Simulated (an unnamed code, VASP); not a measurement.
# Eu: VASP beside the unnamed code

```xyz
1
Lattice="-2.3050 2.3050 2.3050 2.3050 -2.3050 2.3050 2.3050 2.3050 -2.3050" Properties=species:S:1:pos:R:3 pbc="T T T"
Eu    0.0000    0.0000    0.0000
```

Alike in both runs: task relaxation of cell and atoms; functional PBE; k mesh 14 × 14 × 14; occupations gaussian, width 0.1 eV; collinear spin.

|  | VASP | unnamed code |
| --- | --- | --- |
| version | VASP 6.6.1 | unnamed code |
| potentials or method | VASP PAW PBE potentials, release 64 (Eu) | scalar-relativistic, plane waves, PAW |
| plane-wave cutoff (eV) | 600 | 420 |
| valence electrons in the cell | 17 | 17 |

The unnamed code gave:

| Item | Value |
| --- | --- |
| gap on the k mesh at the Fermi level, each at its own relaxed structure (eV) | none |
| net moment per atom (μB) | 7.25 |
| size of the moment on the site where the two differ most (μB) | 7.01 |
| relaxed volume (Å³/atom) | 42.16 |
| relaxed length of the cell vector where the two differ most in proportion (Å) | 3.798 |

Question: What did VASP give for the same quantities?

Answer: gap on the k mesh at the Fermi level, each at its own relaxed structure (eV): none; net moment per atom (μB): 7.24; size of the moment on the site where the two differ most (μB): 6.66; relaxed volume (Å³/atom): 41.49; relaxed length of the cell vector where the two differ most in proportion (Å): 3.777.

Site moments also hang on the region over which each program counts them. A gap of «none» marks a metal or a gap that the smearing closes. The unnamed code's warnings: given moment on shells.

Spin-orbit coupling is off throughout. Noted on VASP's run: the volume moved by over 15 %.

Cost of the runs:

|  | VASP | unnamed code |
| --- | --- | --- |
| wall time | not given | 23 s |
| run on | 1 core | 4 threads |
| processor | Intel Xeon 6975P-C (Granite Rapids) | Arm Neoverse V1 |
| launch command | `mpirun -np 1 vasp_std > vasp.out` | `dft run input.yaml --threads 4 --pin off --max-ram 10240MiB --backend cpu --events-out ev --progress --plain --runs-dir out` |

Each run was timed once on a shared host, so it is rough. The unnamed code's time covers its whole relaxation, of 7 steps. The unnamed code was a development build. These times show the scale of the cost.
